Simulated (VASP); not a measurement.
A run of VASP 6.6.1 is set up as follows.

The input INCAR:

```
SYSTEM = Ga4AsP3
PREC = Accurate
ENCUT = 520
EDIFF = 1E-6
ISMEAR = 0
SIGMA = 0.02
LREAL = .FALSE.
LASPH = .TRUE.
NELM = 60
ALGO = Normal
ISIF = 2
LWAVE = .FALSE.
LCHARG = .FALSE.
GGA = PE
NBANDS = 46
```

Contents of KPOINTS:

```
regular mesh
0
G
  6 6 6
  0 0 0
```

POSCAR

```
Ga4AsP3
1.0
    5.5637782801      0.0000000000      0.0000000000
    0.0000000000      5.5637782801      0.0000000000
    0.0000000000      0.0000000000      5.5637782801
Ga P As
4 3 1
Direct
    0.7454974657      0.7454974657      0.7454974657
    0.7454974657      0.2545025343      0.2545025343
    0.2545025343      0.7454974657      0.2545025343
    0.2545025343      0.2545025343      0.7454974657
    0.5000000000      0.5000000000      0.0000000000
    0.5000000000      0.0000000000      0.5000000000
    0.0000000000      0.5000000000      0.5000000000
    0.0000000000      0.0000000000      0.0000000000
```

Potentials or basis: VASP PAW PBE potentials, release 64 (Ga_d, P, As).

The run is started by

```bash
$ cat potpaw_PBE.64/Ga_d/POTCAR potpaw_PBE.64/P/POTCAR potpaw_PBE.64/As/POTCAR > POTCAR
$ mpirun -np 1 vasp_std > vasp.out
```

Estimate the band gap on the k mesh.

1.16 eV.

Estimate the largest force.

0.003 eV/Å.

Forces in eV/Å, atoms in the order of the input:
```
Ga  -0.002 -0.002 -0.002
Ga  -0.002  0.002  0.002
Ga   0.002 -0.002  0.002
Ga   0.002  0.002 -0.002
P    0.000  0.000  0.000
P    0.000  0.000  0.000
P    0.000  0.000  0.000
As   0.000  0.000  0.000
```

A k mesh can miss the band edges.

The PBE single point behind this (8 atoms in its input) took 3.1 min (wall time) on one MPI rank of virtual AMD Turin. The host was shared, so the time is rough.
